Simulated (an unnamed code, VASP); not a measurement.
# Two plane-wave programs on Ba

```
Ba
1.0
     3.36187   -2.89596    0.00000
     3.36187    2.89596    0.00000
     0.00000    0.00000   12.95017
Ba
4
Direct
  0.75047 0.24953 0.12494
  0.74953 0.25047 0.62494
  0.24953 0.75047 0.87506
  0.25047 0.74953 0.37506
```

Alike in both runs: functional PBE; k mesh 4 × 4 × 2; occupations gaussian, width 0.1 eV; no spin polarisation.

The unnamed code relaxed the structure, and its values are those at the end. VASP's run is a single point on that final structure, the one shown.

```csv
,VASP,unnamed code
version,VASP 6.6.1,unnamed code
potentials or method,"VASP PAW PBE potentials, release 64 (Ba_sv)","scalar-relativistic, plane waves, PAW"
plane-wave cutoff (eV),520,420
valence electrons in the cell,40,40
```

The unnamed code gave:

```
gap on the k mesh at the Fermi level (eV) : none
pressure (GPa)                            : 0.1
```

Task: Estimate VASP's values.

Result: gap on the k mesh at the Fermi level (eV): none; pressure (GPa): 0.2.

A gap of «none» marks a metal or a gap that the smearing closes. With one functional, cell and mesh, what is left measures potentials, basis and numerics.

Neither program's run includes spin-orbit coupling.
